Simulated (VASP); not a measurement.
# CaSe (P6_3/mmc) in VASP: a series of runs, part 2 of 2

VASP 6.6.1. Earlier steps stand in the parts before.

### 3 Relaxation of cell and atoms, LDA

File INCAR:

```
SYSTEM = CaSe
PREC = Accurate
ENCUT = 600
EDIFF = 1E-6
ISMEAR = -1
SIGMA = 0.02
LREAL = .FALSE.
LASPH = .TRUE.
NELM = 60
ALGO = Normal
ISIF = 3
LWAVE = .FALSE.
LCHARG = .FALSE.
IBRION = 2
NSW = 80
EDIFFG = -0.005
```

File KPOINTS:

```
Automatic mesh
0
G
  6 6 4
  0 0 0
```

File POSCAR:

```
CaSe
1.0
    4.1498069770      0.0000000000      0.0000000000
   -2.0749034885      3.5938382629      0.0000000000
    0.0000000000      0.0000000000      7.1990692080
Ca Se
2 2
Direct
    0.0000000000      0.0000000000      0.0000000000
    0.0000000000      0.0000000000      0.5000000000
    0.3333333333      0.6666666667      0.2500000000
    0.6666666667      0.3333333333      0.7500000000
```

Potentials or basis: VASP PAW LDA potentials, release 64 (Ca_sv, Se).

Command:

```bash
$ cat potpaw_LDA.64/Ca_sv/POTCAR potpaw_LDA.64/Se/POTCAR > POTCAR
$ mpirun -np 1 vasp_std > vasp.out
```

OUTCAR:

```text
SYSTEM = CaSe
   PREC = Accurate
   ENCUT = 600
   EDIFF = 1E-6
   ISMEAR = -1
   LREAL = .FALSE.
   LASPH = .TRUE.
   NELM = 60
   ISIF = 3
   IBRION = 2
   NSW = 80
   EDIFFG = -0.005

 ion  position               nearest neighbor table
   1  0.000  0.000  0.000-
   2  0.000  0.000  0.500-
   3  0.333  0.667  0.250-
   4  0.667  0.333  0.750-

  LATTYP: Found a hexagonal cell.
 ALAT       =     4.1498069770
 C/A-ratio  =     1.7347961599

  Lattice vectors:

 A1 = (   4.1498069770,   0.0000000000,   0.0000000000)
 A2 = (  -2.0749034885,   3.5938382629,   0.0000000000)
 A3 = (   0.0000000000,   0.0000000000,   7.1990692080)

Analysis of symmetry for initial positions (statically):
=====================================================================
 Subroutine PRICEL returns:
 Original cell was already a primitive cell.

 Routine SETGRP: Setting up the symmetry group for a
 hexagonal supercell.

 Subroutine GETGRP returns: Found 24 space group operations
 (whereof 12 operations were pure point group operations)
 out of a pool of 24 trial point group operations.

The static configuration has the point symmetry D_3d.
 The point group associated with its full space group is D_6h.

Analysis of symmetry for dynamics (positions and initial velocities):
=====================================================================
[... 143 lines left out ...]
 non-spin polarized calculation
  energy-cutoff  :      600.00
  volume of cell :      107.37
 maximum number of plane-waves:      3608
 NGX is ok and might be reduce to    36

--------------------------------------- Ionic step        1  -------------------------------------------

 number of electron      32.0000000 magnetization

 Free energy of the ion-electron system (eV)
  ---------------------------------------------------
  ext. energy  EPLUGINS =         0.00000000
  ---------------------------------------------------
  free energy    TOTEN  =       -20.75814109 eV

  energy without entropy =      -20.75814109  energy(sigma->0) =      -20.75814109

 E-fermi :   2.7328     XC(G=0):  -9.3300

 val. band max:        2.2121615292   @ k =   0.0000   0.0000   0.0000
 cond. band min:       4.2643639312   @ k =   0.5000  -0.0000   0.0000
 fundamental gap:      2.0522024020
 Fermi energy:         2.7327840492

 k-point     1 :       0.0000    0.0000    0.0000
  band No.  band energies     occupation
      1     -37.3310      2.00000
      2     -37.3151      2.00000
      3     -18.7855      2.00000
      4     -18.6214      2.00000
      5     -18.6214      2.00000
      6     -18.5991      2.00000
[... 699 lines left out ...]
--------------------------------------- Ionic step        7  -------------------------------------------

 number of electron      31.9999998 magnetization

 Free energy of the ion-electron system (eV)
  ---------------------------------------------------
  ext. energy  EPLUGINS =         0.00000000
  ---------------------------------------------------
  free energy    TOTEN  =       -20.86208066 eV

  energy without entropy =      -20.86208066  energy(sigma->0) =      -20.86208066

 E-fermi :   3.2353     XC(G=0):  -9.6638

 val. band max:        2.7994823568   @ k =   0.0000   0.0000   0.0000
 cond. band min:       4.6985137783   @ k =   0.5000  -0.0000   0.0000
 fundamental gap:      1.8990314215
 Fermi energy:         3.2353473620

 k-point     1 :       0.0000    0.0000    0.0000
  band No.  band energies     occupation
      1     -36.5411      2.00000
      2     -36.5185      2.00000
      3     -18.0774      2.00000
      4     -17.8458      2.00000
      5     -17.8458      2.00000
      6     -17.8154      2.00000
[... 503 lines left out ...]
  FREE ENERGIE OF THE ION-ELECTRON SYSTEM (eV)
  ---------------------------------------------------
  free  energy   TOTEN  =       -20.8620806621 eV

  energy  without entropy=      -20.8620806621  energy(sigma->0) =      -20.86208066

 reached required accuracy - stopping structural energy minimisation
```

OSZICAR:

```text
N       E                     dE             d eps       ncg     rms          rms(c)
DAV:   1     0.283282811881E+03    0.28328E+03   -0.16245E+04   840   0.164E+03
DAV:   2     0.441239956197E+01   -0.27887E+03   -0.27068E+03   884   0.388E+02
[... 53 lines left out ...]
       N       E                     dE             d eps       ncg     rms          rms(c)
DAV:   1    -0.208625499265E+02   -0.50286E-03   -0.14650E-02   888   0.113E+00    0.121E-01
DAV:   2    -0.208622139476E+02    0.33598E-03   -0.12037E-03  1212   0.282E-01    0.715E-02
DAV:   3    -0.208620686919E+02    0.14526E-03   -0.60463E-04  1240   0.203E-01    0.197E-02
DAV:   4    -0.208620762202E+02   -0.75283E-05   -0.10216E-04  1140   0.548E-02    0.110E-02
DAV:   5    -0.208620801453E+02   -0.39251E-05   -0.77001E-06   920   0.120E-02    0.715E-03
DAV:   6    -0.208620806621E+02   -0.51689E-06   -0.39315E-06   964   0.127E-02
   7 F= -.20862081E+02 E0= -.20862081E+02  d E =-.336177E-04
```

CONTCAR:

```text
CaSe
   1.00000000000000
     4.0381419718089306    0.0000000000000000   -0.0000000000000000
    -2.0190709859044653    3.4971335316895202    0.0000000000000000
     0.0000000000000000   -0.0000000000000000    7.0202889499235308
  Ca              Se
     2     2
Direct
     0.0000000000000000    1.0000000000000000    1.0000000000000000
     0.0000000000000000    0.0000000000000000    0.5000000000000000
     0.3333333332999970    0.6666666667000030    0.2500000000000000
     0.6666666667000030    0.3333333332999970    0.7500000000000000

  0.00000000E+00  0.00000000E+00  0.00000000E+00
  0.00000000E+00  0.00000000E+00  0.00000000E+00
  0.00000000E+00  0.00000000E+00  0.00000000E+00
  0.00000000E+00  0.00000000E+00  0.00000000E+00
```

Run time: 6 min. Hardware: 1 thread of Intel Xeon 8259CL, shared host; peak memory 0.22 GiB.

Results:

```
Free energy                           : -20.8621 eV
Relaxed volume                        : 24.78 Å³/atom
Relaxed cell                          : a = 4.038 Å, b = 4.038 Å, c = 7.020 Å, α = 90.00°, β = 90.00°, γ = 120.00°
Space group after relaxing (to 0.1 Å) : P6_3/mmc (No. 194)
Energy gained by relaxing             : 26.0 meV/atom
Ionic steps                           : 7
Pressure after relaxing               : 0.0 GPa
Band gap on the k mesh                : 1.90 eV (least direct gap 2.14 eV)
```

Step by step:
```
step  energy change (eV)  largest force (eV/Å)  pressure (GPa)  volume (Å³)
   1              0.0000                0.0000           -3.81       107.37
   2             -0.0998                0.0000            0.86        97.76
   3             -0.1036                0.0000            0.00        99.20
   4             -0.1036                0.0000           -0.10        99.36
   5             -0.1039                0.0000           -0.09        99.33
   6             -0.1039                0.0000           -0.07        99.31
   7             -0.1039                0.0000            0.02        99.14
```

Final structure:
```cif
data_structure
_symmetry_space_group_name_H-M 'P 1'
_symmetry_Int_Tables_number 1
_cell_length_a 4.0381
_cell_length_b 4.0381
_cell_length_c 7.0203
_cell_angle_alpha 90.000
_cell_angle_beta 90.000
_cell_angle_gamma 120.000
_cell_volume 99.14
loop_
_atom_site_label
_atom_site_type_symbol
_atom_site_fract_x
_atom_site_fract_y
_atom_site_fract_z
_atom_site_occupancy
Ca1 Ca 0.00000 0.00000 0.00000 1
Ca2 Ca 0.00000 0.00000 0.50000 1
Se1 Se 0.33333 0.66667 0.25000 1
Se2 Se 0.66667 0.33333 0.75000 1
```

Levels at points of the mesh, in eV from the valence-band top:
```
           k point  band 12  band 13  band 14  band 15  band 16  band 17  band 18  band 19  band 20
(0.00, 0.00, 0.00)    -1.23    -1.23    -0.39     0.00     0.00     2.14     3.27     3.61     3.61
(0.50, 0.00, 0.00)    -2.40    -1.98    -1.83    -1.41    -0.94     1.90     3.51     5.07     5.07
(0.00, 0.00, 0.50)    -2.43    -0.72    -0.72    -0.72    -0.72     3.48     3.48     4.17     4.17
(0.50, 0.00, 0.50)    -3.20    -1.56    -1.56    -1.18    -1.18     2.78     2.78     4.62     4.62
```

### 4 Relaxation of cell and atoms, PBE

This run uses another cell than the first one, of 27.19 Å³/atom.

File INCAR:

```
SYSTEM = CaSe
PREC = Accurate
ENCUT = 600
EDIFF = 1E-6
ISMEAR = -1
SIGMA = 0.02
LREAL = .False.
LASPH = .True.
NELM = 60
ALGO = Normal
ISIF = 3
LWAVE = .False.
LCHARG = .False.
GGA = PE
IBRION = 2
NSW = 80
EDIFFG = -0.005
```

File KPOINTS:

```
Automatic mesh
0
Gamma
  6 6 4
  0 0 0
```

File POSCAR:

```
CaSe
1.0
    4.2552883500      0.0000000000      0.0000000000
   -2.1276441750      3.6851878115      0.0000000000
    0.0000000000      0.0000000000      6.9361200105
Ca Se
2 2
Direct
    0.0000000000      0.0000000000      0.0000000000
    0.0000000000      0.0000000000      0.5000000000
    0.3333333333      0.6666666667      0.2500000000
    0.6666666667      0.3333333333      0.7500000000
```

Potentials or basis: VASP PAW PBE potentials, release 64 (Ca_sv, Se).

Command:

```bash
$ cat potpaw_PBE.64/Ca_sv/POTCAR potpaw_PBE.64/Se/POTCAR > POTCAR
$ mpirun -np 1 vasp_std > vasp.out
```

It took 5.5 min on 1 thread of Intel Xeon 8259CL, shared host; peak memory 0.26 GiB.

The run converged. Its results:

| Quantity | Value |
| --- | --- |
| Free energy | -18.6953 eV |
| Relaxed volume | 26.91 Å³/atom |
| Relaxed cell | a = 4.154 Å, b = 4.154 Å, c = 7.204 Å, α = 90.00°, β = 90.00°, γ = 120.00° |
| Space group after relaxing (to 0.1 Å) | P6_3/mmc (No. 194) |
| Energy gained by relaxing | 18.1 meV/atom |
| Ionic steps | 7 |
| Pressure after relaxing | 0.0 GPa |
| Band gap on the k mesh | 2.22 eV (least direct gap 2.45 eV) |

Step by step:
```
step  energy change (eV)  largest force (eV/Å)  pressure (GPa)  volume (Å³)
   1              0.0000                0.0000           -0.27       108.77
   2             -0.0640                0.0000           -0.07       108.00
   3             -0.0726                0.0000            0.04       107.54
   4             -0.0725                0.0000            0.03       107.57
   5             -0.0726                0.0000           -0.01       107.67
   6             -0.0726                0.0000           -0.01       107.66
   7             -0.0726                0.0000            0.00       107.65
```

Final structure:
```cif
data_structure
_symmetry_space_group_name_H-M 'P 1'
_symmetry_Int_Tables_number 1
_cell_length_a 4.1539
_cell_length_b 4.1539
_cell_length_c 7.2039
_cell_angle_alpha 90.000
_cell_angle_beta 90.000
_cell_angle_gamma 120.000
_cell_volume 107.65
loop_
_atom_site_label
_atom_site_type_symbol
_atom_site_fract_x
_atom_site_fract_y
_atom_site_fract_z
_atom_site_occupancy
Ca1 Ca 0.00000 0.00000 0.00000 1
Ca2 Ca 0.00000 0.00000 0.50000 1
Se1 Se 0.33333 0.66667 0.25000 1
Se2 Se 0.66667 0.33333 0.75000 1
```

Levels at points of the mesh, in eV from the valence-band top:
```tsv
k point	band 14	band 15	band 16	band 17	band 18	band 19
(0.00, 0.00, 0.00)	-0.35	0.00	0.00	2.45	3.07	3.78
(0.50, 0.00, 0.00)	-1.67	-1.19	-0.85	2.22	3.68	5.01
(0.00, 0.00, 0.50)	-0.60	-0.60	-0.60	3.56	3.56	4.28
(0.50, 0.00, 0.50)	-1.37	-1.02	-1.02	3.03	3.03	4.58
```

### 5 Summary

| level | potentials or basis | cell | gap on the mesh (eV) | pressure (GPa) | relaxed volume (Å³/atom) |
| --- | --- | --- | --- | --- | --- |
| PBEsol | VASP PAW PBE potentials, release 64 (Ca_sv, Se) | relaxed from a = 4.150, b = 4.150, c = 7.199 Å, angles 90.0, 90.0, 120.0°, 4 atoms | 2.05 | 0.0 | 25.76 |
| LDA | VASP PAW LDA potentials, release 64 (Ca_sv, Se) | relaxed from a = 4.150, b = 4.150, c = 7.199 Å, angles 90.0, 90.0, 120.0°, 4 atoms | 1.90 | 0.0 | 24.78 |
| PBE | VASP PAW PBE potentials, release 64 (Ca_sv, Se) | relaxed from a = 4.255, b = 4.255, c = 6.936 Å, angles 90.0, 90.0, 120.0°, 4 atoms | 2.22 | 0.0 | 26.91 |

Alike in all rows: task relaxation of cell and atoms; no spin polarisation; k mesh 6 × 6 × 4; cutoff (eV) 600; smearing fermi-dirac 0.02 eV.

Caveats: the PAW data sets were made with another functional, which shifts forces and pressure a little (at least some runs).

Absolute energies hang on the potentials; compare differences alone.
